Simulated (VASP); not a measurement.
# WCl2F4 (P-4m2) in VASP: relaxation of cell and atoms with PBE

Aim: the relaxation of cell and atoms of WCl2F4 with PBE.

Everything below comes from runs of VASP 6.6.1. Logs are shortened: lines on timing, memory, paths and dates and some standing lists are left out, and cuts for length are marked.

**1. The cell of the first run**

It takes space group P-4m2 (No. 115, tetragonal). Conventional cell: a = 3.772 Å, b = 3.772 Å, c = 8.139 Å, α = 90.00°, β = 90.00°, γ = 90.00°. W (site symmetry -4m2) has 4 F at 2.16 Å and 4 Cl at 2.68 Å within 2.9 Å. Within 3.5 Å of Cl (site symmetry 2mm) lie 2 W at 2.68 Å and 9 F at 2.80 to 2.96 Å. Within 3.6 Å of F (site symmetry -4m2) lie 8 F at 2.67 to 3.56 Å and 4 Cl at 2.87 Å. Within 3.6 Å of F (site symmetry -4m2) lie 8 F at 2.67 to 3.56 Å and 4 Cl at 2.87 Å. F (site symmetry 2mm) has 2 W at 2.16 Å and 5 Cl at 2.80 to 2.96 Å within 3.0 Å.

The cell was generated, and may not be a known phase.

**2. Relaxation of cell and atoms, PBE**

INCAR reads:

```
SYSTEM = WCl2F4
PREC = Accurate ; ENCUT = 600
EDIFF = 1E-7 ; ISMEAR = 0
SIGMA = 0.15 ; LREAL = .False.
LASPH = .True. ; NELM = 120
ALGO = Normal ; ISIF = 3
LWAVE = .False. ; LCHARG = .False.
GGA = PE ; IBRION = 2
NSW = 36 ; EDIFFG = -0.08
GGA_COMPAT = .False. ; NELMIN = 4
```

KPOINTS reads:

```
regular mesh
0
Gamma
  3 3 2
  0 0 0
```

POSCAR reads:

```
WCl2F4
1.0
    3.7723329700      0.0000000000      0.0000000000
    0.0000000000      3.7723329700      0.0000000000
    0.0000000000      0.0000000000      8.1386305800
W Cl F
1 2 4
Direct
    0.5000000000      0.5000000000      0.0000000000
    0.5000000000      0.0000000000      0.2345710800
    0.0000000000      0.5000000000      0.7654289200
    0.5000000000      0.5000000000      0.5000000000
    0.0000000000      0.0000000000      0.5000000000
    0.5000000000      0.0000000000      0.8708394800
    0.0000000000      0.5000000000      0.1291605200
```

Potentials or basis: VASP PAW PBE potentials, release 64 (W_sv, Cl, F).

Command:

```sh
cat potpaw_PBE.64/W_sv/POTCAR potpaw_PBE.64/Cl/POTCAR potpaw_PBE.64/F/POTCAR > POTCAR
mpirun -np 1 vasp_std > vasp.out
```

OUTCAR:

```text
SYSTEM = WCl2F4
   PREC = Accurate
   ENCUT = 600
   EDIFF = 1E-7
   ISMEAR = 0
   LREAL = .False.
   LASPH = .True.
   NELM = 120
   ISIF = 3
   GGA = PE
   IBRION = 2
   NSW = 36
   EDIFFG = -0.08
   NELMIN = 4

 ion  position               nearest neighbor table
   1  0.500  0.500  0.000-   6 2.16   7 2.16   6 2.16   7 2.16   2 2.68   2 2.68   3 2.68   3 2.68

   2  0.500  0.000  0.235-   1 2.68   1 2.68
   3  0.000  0.500  0.765-   1 2.68   1 2.68
   4  0.500  0.500  0.500-
   5  0.000  0.000  0.500-
   6  0.500  0.000  0.871-   1 2.16   1 2.16
   7  0.000  0.500  0.129-   1 2.16   1 2.16

  LATTYP: Found a simple tetragonal cell.
 ALAT       =     3.7723329700
 C/A-ratio  =     2.1574528666

  Lattice vectors:

 A1 = (   3.7723329700,   0.0000000000,   0.0000000000)
 A2 = (   0.0000000000,   3.7723329700,   0.0000000000)
 A3 = (   0.0000000000,   0.0000000000,   8.1386305800)

Analysis of symmetry for initial positions (statically):
=====================================================================
 Subroutine PRICEL returns:
 Original cell was already a primitive cell.

 Routine SETGRP: Setting up the symmetry group for a
 simple tetragonal supercell.

 Subroutine GETGRP returns: Found  8 space group operations
 (whereof  8 operations were pure point group operations)
 out of a pool of 16 trial point group operations.

The static configuration has the point symmetry D_2d.

Analysis of symmetry for dynamics (positions and initial velocities):
=====================================================================
 Subroutine PRICEL returns:
 Original cell was already a primitive cell.

 Routine SETGRP: Setting up the symmetry group for a
 simple tetragonal supercell.

 Subroutine GETGRP returns: Found  8 space group operations
 (whereof  8 operations were pure point group operations)
 out of a pool of 16 trial point group operations.

The dynamic configuration has the point symmetry D_2d.

 Subroutine INISYM returns: Found  8 space group operations
 (whereof  8 operations are pure point group operations),
 and found     1 'primitive' translations

----------------------------------------------------------------------------------------

                                     Primitive cell

  volume of cell :     115.8168

  direct lattice vectors                    reciprocal lattice vectors
     3.772332970  0.000000000  0.000000000     0.265087946  0.000000000  0.000000000
     0.000000000  3.772332970  0.000000000     0.000000000  0.265087946  0.000000000
     0.000000000  0.000000000  8.138630580     0.000000000  0.000000000  0.122870794

  length of vectors
     3.772332970  3.772332970  8.138630580     0.265087946  0.265087946  0.122870794

  position of ions in fractional coordinates (direct lattice)
     0.500000000  0.500000000  0.000000000
     0.500000000  0.000000000  0.234571080
     0.000000000  0.500000000  0.765428920
     0.500000000  0.500000000  0.500000000
     0.000000000  0.000000000  0.500000000
     0.500000000  0.000000000  0.870839480
     0.000000000  0.500000000  0.129160520

  ion indices of the primitive-cell ions
   primitive index   ion index
                 1           1
                 2           2
                 3           3
                 4           4
                 5           5
                 6           6
                 7           7

----------------------------------------------------------------------------------------

 KPOINTS: regular mesh

Automatic generation of k-mesh.
 Grid dimensions read from file:
 generate k-points for:    3    3    2

 Generating k-lattice:

  Cartesian coordinates                     Fractional coordinates (reciprocal lattice)
     0.088362649  0.000000000  0.000000000     0.333333333  0.000000000  0.000000000
     0.000000000  0.088362649  0.000000000     0.000000000  0.333333333  0.000000000
     0.000000000  0.000000000  0.061435397     0.000000000  0.000000000  0.500000000

  Length of vectors
     0.088362649  0.088362649  0.061435397

  Shift w.r.t. Gamma in fractional coordinates (k-lattice)
     0.000000000  0.000000000  0.000000000

 Subroutine IBZKPT returns following result:
 ===========================================

 Found      6 irreducible k-points:

 Following reciprocal coordinates:
            Coordinates               Weight
  0.000000  0.000000  0.000000      1.000000
  0.333333  0.000000  0.000000      4.000000
  0.333333  0.333333  0.000000      4.000000
  0.000000  0.000000  0.500000      1.000000
  0.333333  0.000000  0.500000      4.000000
  0.333333  0.333333  0.500000      4.000000
   k-points           NKPTS =      6   k-points in BZ     NKDIM =      6   number of bands    NBANDS=     33
   number of dos      NEDOS =    301   number of ions     NIONS =      7
   total plane-waves  NPLWV =  63000
   dimension x,y,z NGX =    30 NGY =   30 NGZ =   70
   dimension x,y,z NGXF=    60 NGYF=   60 NGZF=  140
   ions per type =               1   2   4
   NGX,Y,Z   is equivalent  to a cutoff of  13.22, 13.22, 14.30 a.u.
   NGXF,Y,Z  is equivalent  to a cutoff of  26.44, 26.44, 28.60 a.u.
 SYSTEM =  WCl2F4
   PREC   = accura    normal or accurate (medium, high low for compatibility)
   ISTART =      0    job   : 0-new  1-cont  2-samecut
   ICHARG =      2    charge: 1-file 2-atom 10-const
   ISPIN  =      1    spin polarized calculation?
   LNONCOLLINEAR =      F non collinear calculations
   LSORBIT =      F    spin-orbit coupling
   LASPH  =      T    aspherical Exc in radial PAW
   ENCUT  =  600.0 eV  44.10 Ry    6.64 a.u.   7.53  7.53 16.25*2*pi/ulx,y,z
   NELM   =    120;   NELMIN=  4; NELMDL= -5     # of ELM steps
   EDIFF  = 0.1E-06   stopping-criterion for ELM
   LREAL  =      F    real-space projection
   EDIFFG = -.8E-01   stopping-criterion for IOM
   NSW    =     36    number of steps for IOM
   IBRION =      2    ionic relax: 0-MD 1-quasi-New 2-CG
   NFREE  =      1    steps in history (QN), initial steepest desc. (CG)
   ISIF   =      3    stress and relaxation
   ISYM   =      2    0-nonsym 1-usesym 2-fastsym
   POTIM  = 0.5000    time-step for ionic-motion
   TEBEG  =    0.0;   TEEND  =   0.0 temperature during run
   PSTRESS=    0.0 pullay stress
   NELECT =      56.0000    total number of electrons
   NUPDOWN=      -1.0000    fix difference up-down
   EMIN   =  10.00;   EMAX   =-10.00  energy-range for DOS
   EFERMI =   0.00;   METHOD = LEGACY
   ISMEAR =     0;   SIGMA  =   0.15  broadening in eV -4-tet -1-fermi 0-gaus
   EFERMI_NEDOS =   21; number of points for ismear=-14 and -15
   IALGO  =     38    algorithm
   IMIX   =      4    mixing-type and parameters
     AMIX     =   0.40;   BMIX     =  1.00
     AMIX_MAG =   1.60;   BMIX_MAG =  1.00
  volume/ion in A,a.u.               =      16.55       111.65
  Fermi-wavevector in a.u.,A,eV,Ry     =   1.284933  2.428171 22.463927  1.651052
  Thomas-Fermi vector in A             =   2.417097
   LORBIT       =      0    0 simple, 1 ext, 2 COOP (PROOUT), +10 PAW based schemes
   GGA     = PE    functional components
   LHFCALC =     F    Hartree Fock is set to
   AEXX    =    0.0000 exact exchange contribution
   IVDW    =     0    specifies the selected vdW correction
   LEPSILON=     F    determine dielectric tensor
   LRPA    =     F    only Hartree local field effects (RPA)
 conjugate gradient relaxation of ions
 non-spin polarized calculation
 Gauss-broadening in eV      SIGMA  =   0.15
  energy-cutoff  :      600.00
  volume of cell :      115.82
 maximum number of plane-waves:      3904
 NGX is ok and might be reduce to    30

--------------------------------------- Ionic step        1  -------------------------------------------

 number of electron      56.0000032 magnetization

 Free energy of the ion-electron system (eV)
  ---------------------------------------------------
  ext. energy  EPLUGINS =         0.00000000
  ---------------------------------------------------
  free energy    TOTEN  =       -28.27080272 eV

  energy without entropy =      -28.15054319  energy(sigma->0) =      -28.21067296

------------------------ aborting loop because EDIFF is reached ----------------------------------------

  FORCE on cell =-STRESS in cart. coord.  units (eV):
  Direction    XX          YY          ZZ          XY          YZ          ZX
  --------------------------------------------------------------------------------------
  -------------------------------------------------------------------------------------
  Total       -4.9358509     -4.9358509    -13.7219366      0.0000000      0.0000000      0.0000000
  in kB      -68.2812147    -68.2812147   -189.8255272      0.0000000      0.0000000      0.0000000
  external PRESSURE =    -108.7959855 kB  Pullay stress =       0.0000000 kB
[... 104 lines left out ...]
  FREE ENERGIE OF THE ION-ELECTRON SYSTEM (eV)
  ---------------------------------------------------
  free  energy   TOTEN  =       -29.3168235727 eV

  energy  without entropy=      -29.2187944256  energy(sigma->0) =      -29.26780900

[... ionic steps 4 to 8 ...]

--------------------------------------- Ionic step        9  -------------------------------------------

 number of electron      56.0000010 magnetization

 E-fermi :   1.9554     XC(G=0):  -9.9628

 val. band max:        1.9506197907   @ k =   0.0000   0.0000   0.0000
 cond. band min:       1.9560095579   @ k =   0.0000   0.0000   0.5000
 fundamental gap:      0.0053897672
 Fermi energy:         1.9554365224

 k-point     1 :       0.0000    0.0000    0.0000
  band No.  band energies     occupation
      1     -74.3153      2.00000
      2     -38.4354      2.00000
      3     -38.4354      2.00000
      4     -38.2356      2.00000
      5     -22.5166      2.00000
      6     -22.2933      2.00000
[... 284 lines left out ...]
  energy  without entropy=      -29.3673105253  energy(sigma->0) =      -29.41551367

--------------------------------------- Ionic step       11  -------------------------------------------

 number of electron      56.0000000 magnetization

 Free energy of the ion-electron system (eV)
  ---------------------------------------------------
  ext. energy  EPLUGINS =         0.00000000
  ---------------------------------------------------
  free energy    TOTEN  =       -29.46388228 eV

  energy without entropy =      -29.36765849  energy(sigma->0) =      -29.41577039

 E-fermi :   2.1905     XC(G=0): -10.1103

 val. band max:        2.1865840677   @ k =   0.0000   0.0000   0.5000
 cond. band min:       2.2477121448   @ k =   0.0000   0.0000   0.5000
 fundamental gap:      0.0611280771
 Fermi energy:         2.1905038875

 k-point     1 :       0.0000    0.0000    0.0000
  band No.  band energies     occupation
      1     -74.0072      2.00000
      2     -38.1267      2.00000
      3     -38.1267      2.00000
      4     -37.9577      2.00000
      5     -22.1639      2.00000
      6     -21.9309      2.00000
[... 239 lines left out ...]
  FREE ENERGIE OF THE ION-ELECTRON SYSTEM (eV)
  ---------------------------------------------------
  free  energy   TOTEN  =       -29.4638822835 eV

  energy  without entropy=      -29.3676584921  energy(sigma->0) =      -29.41577039

 reached required accuracy - stopping structural energy minimisation
```

Run time: 7.2 min. Hardware: 1 thread of Intel Xeon (Emerald Rapids), shared host; peak memory 0.26 GiB.

What came out:

* Free energy: -29.4639 eV
* Relaxed volume: 14.33 Å³/atom
* Relaxed cell: a = 3.734 Å, b = 3.734 Å, c = 7.194 Å, α = 90.00°, β = 90.00°, γ = 90.00°
* Space group after relaxing (to 0.1 Å): P-4m2 (No. 115)
* Energy gained by relaxing: 170.4 meV/atom
* Ionic steps: 11
* Pressure after relaxing: 0.1 GPa
* Largest force after relaxing: 0.031 eV/Å
* Band gap on the k mesh: zero (bands 28 and 29 overlap by 0.15 eV)

Forces in eV/Å, atoms in the order of the input:
```
W    0.000  0.000  0.000
Cl   0.000  0.000  0.019
Cl   0.000  0.000 -0.019
F    0.000  0.000  0.000
F    0.000  0.000  0.000
F    0.000  0.000  0.031
F    0.000  0.000 -0.031
```

Step by step:
```tsv
step	energy change (eV)	largest force (eV/Å)	pressure (GPa)	volume (Å³)
1	0.0000	2.2597	-10.88	115.82
2	-0.9430	1.1539	7.70	97.85
3	-1.0460	0.4226	1.64	101.63
4	-1.0462	0.3633	2.03	101.36
5	-1.1245	0.4575	0.50	102.88
6	-1.1331	0.5237	-0.13	103.60
7	-1.1551	0.2674	-1.15	103.73
8	-1.1625	0.2342	-2.18	103.86
9	-1.1749	0.1802	-1.69	103.03
10	-1.1929	0.0282	-0.06	100.56
11	-1.1931	0.0312	0.12	100.30
```

Final structure:
```cif
data_structure
_symmetry_space_group_name_H-M 'P 1'
_symmetry_Int_Tables_number 1
_cell_length_a 3.7340
_cell_length_b 3.7340
_cell_length_c 7.1937
_cell_angle_alpha 90.000
_cell_angle_beta 90.000
_cell_angle_gamma 90.000
_cell_volume 100.30
loop_
_atom_site_label
_atom_site_type_symbol
_atom_site_fract_x
_atom_site_fract_y
_atom_site_fract_z
_atom_site_occupancy
W1 W 0.50000 0.50000 0.00000 1
Cl1 Cl 0.50000 0.00000 0.21816 1
Cl2 Cl 0.00000 0.50000 0.78184 1
F1 F 0.50000 0.50000 0.50000 1
F2 F 0.00000 0.00000 0.50000 1
F3 F 0.50000 0.00000 0.86004 1
F4 F 0.00000 0.50000 0.13996 1
```

Caveat: the k points lie up to 0.56 Å⁻¹ apart in the final cell; spin-orbit coupling is left out, which moves the levels of the heavy elements.

The gap in the log of VASP goes by the Fermi energy; the results here count the filled bands.